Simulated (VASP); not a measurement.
# Ta (Fd-3m) in VASP: a series of runs

Ta is run at these levels: PBE; tasks: single point.

All numbers are computed with VASP 6.6.1; they aren't measurements. Logs are shortened: lines on timing, memory, paths and dates and some standing lists are left out, and cuts for length are marked.

**1. The cell of the first run**

The structure is cubic, space group Fd-3m (No. 227). Conventional cell: a = 6.157 Å, b = 6.157 Å, c = 6.157 Å, α = 90.00°, β = 90.00°, γ = 90.00°. Within 3.5 Å of Ta (site symmetry -43m) lie 4 Ta at 2.67 Å.

**2. Single point, PBE (volume scaled by 1.025)**

INCAR reads:

```
SYSTEM = Ta
ALGO = Normal
EDIFF = 1E-6
ENCUT = 520
GGA = PE
ISIF = 2
ISMEAR = -1
LASPH = .True.
LCHARG = .False.
LREAL = .False.
LWAVE = .False.
NBANDS = 18
NELM = 100
PREC = Accurate
SIGMA = 0.03
```

KPOINTS reads:

```
k-points
0
Gamma
  9 9 9
  0 0 0
```

POSCAR reads:

```
Ta
1.0
    0.0000000000      3.0785347425      3.0785347425
    3.0785347425      0.0000000000      3.0785347425
    3.0785347425      3.0785347425      0.0000000000
Ta
2
Direct
    0.0000000000      0.0000000000      0.0000000000
    0.2500000000      0.2500000000      0.2500000000
```

Potentials or basis: VASP PAW PBE potentials, release 64 (Ta_pv).

On the command line:

```
$ cat potpaw_PBE.64/Ta_pv/POTCAR > POTCAR
$ mpirun -np 1 vasp_std > vasp.out
```

OUTCAR:

```text
SYSTEM = Ta
   EDIFF = 1E-6
   ENCUT = 520
   GGA = PE
   ISIF = 2
   ISMEAR = -1
   LASPH = .True.
   LREAL = .False.
   NELM = 100
   PREC = Accurate

 ion  position               nearest neighbor table
   1  0.000  0.000  0.000-   2 2.67   2 2.67   2 2.67   2 2.67
   2  0.250  0.250  0.250-   1 2.67   1 2.67   1 2.67   1 2.67

  LATTYP: Found a face centered cubic cell.
 ALAT       =     6.1570694850

  Lattice vectors:

 A1 = (   0.0000000000,   3.0785347425,   3.0785347425)
 A2 = (   3.0785347425,   0.0000000000,   3.0785347425)
 A3 = (   3.0785347425,   3.0785347425,   0.0000000000)

Analysis of symmetry for initial positions (statically):
=====================================================================
 Subroutine PRICEL returns:
 Original cell was already a primitive cell.

 Routine SETGRP: Setting up the symmetry group for a
 face centered cubic supercell.

 Subroutine GETGRP returns: Found 48 space group operations
 (whereof 24 operations were pure point group operations)
 out of a pool of 48 trial point group operations.

The static configuration has the point symmetry T_d .
 The point group associated with its full space group is O_h .

Analysis of symmetry for dynamics (positions and initial velocities):
=====================================================================
 Subroutine PRICEL returns:
 Original cell was already a primitive cell.

 Routine SETGRP: Setting up the symmetry group for a
 face centered cubic supercell.

 Subroutine GETGRP returns: Found 48 space group operations
 (whereof 24 operations were pure point group operations)
 out of a pool of 48 trial point group operations.

The dynamic configuration has the point symmetry T_d .
 The point group associated with its full space group is O_h .

 Subroutine INISYM returns: Found 48 space group operations
 (whereof 24 operations are pure point group operations),
 and found     1 'primitive' translations

----------------------------------------------------------------------------------------

                                     Primitive cell

  volume of cell :      58.3529

  direct lattice vectors                    reciprocal lattice vectors
     0.000000000  3.078534743  3.078534743    -0.162414928  0.162414928  0.162414928
     3.078534743  0.000000000  3.078534743     0.162414928 -0.162414928  0.162414928
     3.078534743  3.078534743  0.000000000     0.162414928  0.162414928 -0.162414928

  length of vectors
[... 75 lines left out ...]
   ICHARG =      2    charge: 1-file 2-atom 10-const
   ISPIN  =      1    spin polarized calculation?
   LNONCOLLINEAR =      F non collinear calculations
   LSORBIT =      F    spin-orbit coupling
   LASPH  =      T    aspherical Exc in radial PAW
   ENCUT  =  520.0 eV  38.22 Ry    6.18 a.u.   8.10  8.10  8.10*2*pi/ulx,y,z
   NELM   =    100;   NELMIN=  2; NELMDL= -5     # of ELM steps
   EDIFF  = 0.1E-05   stopping-criterion for ELM
   LREAL  =      F    real-space projection
   EDIFFG = 0.1E-04   stopping-criterion for IOM
   NSW    =      0    number of steps for IOM
   IBRION =     -1    ionic relax: 0-MD 1-quasi-New 2-CG
   NFREE  =      0    steps in history (QN), initial steepest desc. (CG)
   ISIF   =      2    stress and relaxation
   ISYM   =      2    0-nonsym 1-usesym 2-fastsym
   POTIM  = 0.5000    time-step for ionic-motion
   TEBEG  =    0.0;   TEEND  =   0.0 temperature during run
   PSTRESS=    0.0 pullay stress
   NELECT =      22.0000    total number of electrons
   NUPDOWN=      -1.0000    fix difference up-down
   EMIN   =  10.00;   EMAX   =-10.00  energy-range for DOS
   EFERMI =   0.00;   METHOD = LEGACY
   ISMEAR =    -1;   SIGMA  =   0.03  broadening in eV -4-tet -1-fermi 0-gaus
   EFERMI_NEDOS =   21; number of points for ismear=-14 and -15
   IALGO  =     38    algorithm
   IMIX   =      4    mixing-type and parameters
     AMIX     =   0.40;   BMIX     =  1.00
     AMIX_MAG =   1.60;   BMIX_MAG =  1.00
  volume/ion in A,a.u.               =      29.18       196.89
  Fermi-wavevector in a.u.,A,eV,Ry     =   1.182665  2.234912 19.030414  1.398696
  Thomas-Fermi vector in A             =   2.318914
   LORBIT       =      0    0 simple, 1 ext, 2 COOP (PROOUT), +10 PAW based schemes
   GGA     = PE    functional components
   LHFCALC =     F    Hartree Fock is set to
   AEXX    =    0.0000 exact exchange contribution
   IVDW    =     0    specifies the selected vdW correction
   LEPSILON=     F    determine dielectric tensor
   LRPA    =     F    only Hartree local field effects (RPA)
 non-spin polarized calculation
  energy-cutoff  :      520.00
  volume of cell :       58.35
 maximum number of plane-waves:      1592
   NGX = 17   NGY = 17   NGZ = 17

 number of electron      22.0000005 magnetization

 Free energy of the ion-electron system (eV)
  ---------------------------------------------------
  ext. energy  EPLUGINS =         0.00000000
  ---------------------------------------------------
  free energy    TOTEN  =       -17.85767375 eV

  energy without entropy =      -17.84578223  energy(sigma->0) =      -17.85172799

 E-fermi :   1.8571     XC(G=0):  -9.8962

 val. band max:        1.8502388337   @ k =  -0.4444   0.3333   0.1111
 cond. band min:       1.8687658728   @ k =  -0.4444   0.4444   0.1111
 fundamental gap:      0.0185270391
 Fermi energy:         1.8570597381

 k-point     1 :       0.0000    0.0000    0.0000
  band No.  band energies     occupation
      1     -32.2921      2.00000
      2     -32.2920      2.00000
      3     -32.2920      2.00000
      4     -31.5525      2.00000
      5     -31.5525      2.00000
      6     -31.5525      2.00000
[... 481 lines left out ...]
      5     -31.3866      2.00000
      6     -31.3866      2.00000
[... 10 lines left out ...]
     17       7.2760      0.00000
     18       7.2824      0.00000

 [... further k-points ...]
[... 5 lines left out ...]
  --------------------------------------------------------------------------------------
  -------------------------------------------------------------------------------------
  Total       -0.6188951     -0.6188951     -0.6188951      0.0000000      0.0000000     -0.0000000
  in kB      -16.9928193    -16.9928193    -16.9928193      0.0000000      0.0000000     -0.0000000
  external PRESSURE =     -16.9928193 kB  Pullay stress =       0.0000000 kB

 VOLUME and BASIS-vectors are now :
 -----------------------------------------------------------------------------
  energy-cutoff  :      520.00
  volume of cell :       58.35
      direct lattice vectors                 reciprocal lattice vectors
     0.000000000  3.078534743  3.078534743    -0.162414928  0.162414928  0.162414928
     3.078534743  0.000000000  3.078534743     0.162414928 -0.162414928  0.162414928
     3.078534743  3.078534743  0.000000000     0.162414928  0.162414928 -0.162414928

 POSITION                                       TOTAL-FORCE (eV/Angst)
 -----------------------------------------------------------------------------------
      0.00000      0.00000      0.00000         0.000000      0.000000     -0.000000
      1.53927      1.53927      1.53927        -0.000000     -0.000000      0.000000
 -----------------------------------------------------------------------------------
    total drift:                               -0.000000      0.000000      0.000000

  FREE ENERGIE OF THE ION-ELECTRON SYSTEM (eV)
  ---------------------------------------------------
  free  energy   TOTEN  =       -17.8576737463 eV

  energy  without entropy=      -17.8457822289  energy(sigma->0) =      -17.85172799
```

Wall time 35 s (1 thread of Intel Xeon 8259CL, shared host); peak memory 0.18 GiB.

Results:

```
Free energy            : -17.8577 eV
Pressure               : -1.7 GPa
Band gap on the k mesh : zero (band 11 reaches 2.23 eV, above the bottom of band 12 at 1.57 eV)
```

Caveat: spin-orbit coupling is left out, which moves the levels of the heavy elements.

**3. Single point, PBE (volume scaled by 1.05)**

INCAR reads:

```
ALGO = Normal
EDIFF = 1E-6
ENCUT = 520
GGA = PE
ISIF = 2
ISMEAR = -1
LASPH = T
LCHARG = F
LREAL = F
LWAVE = F
NBANDS = 18
NELM = 80
PREC = Accurate
SIGMA = 0.03
```

KPOINTS reads:

```
k-points
0
Gamma
  9 9 9
```

POSCAR reads:

```
Ta
1.0
    0.0000000000      3.1033627078      3.1033627078
    3.1033627078      0.0000000000      3.1033627078
    3.1033627078      3.1033627078      0.0000000000
Ta
2
Direct
    0.0000000000      0.0000000000      0.0000000000
    0.2500000000      0.2500000000      0.2500000000
```

Potentials or basis: VASP PAW PBE potentials, release 64 (Ta_pv).

On the command line:

```
$ cat potpaw_PBE.64/Ta_pv/POTCAR > POTCAR
$ mpirun -np 1 vasp_std > vasp.out
```

Wall time 55 s (1 thread of Intel Xeon 8259CL, shared host); peak memory 0.21 GiB.

Results (log left out):

```
Free energy            : -17.8360 eV
Pressure               : -3.2 GPa
Band gap on the k mesh : zero (band 11 reaches 2.11 eV, above the bottom of band 12 at 1.44 eV)
```

Levels at points of the mesh, in eV from the Fermi level:
| k point | band 9 | band 10 | band 11 | band 12 | band 13 | band 14 |
| --- | --- | --- | --- | --- | --- | --- |
| (0.00, 0.00, 0.00) | -0.85 | -0.29 | -0.29 | -0.29 | 1.92 | 1.92 |

Caveat: spin-orbit coupling is left out, which moves the levels of the heavy elements.
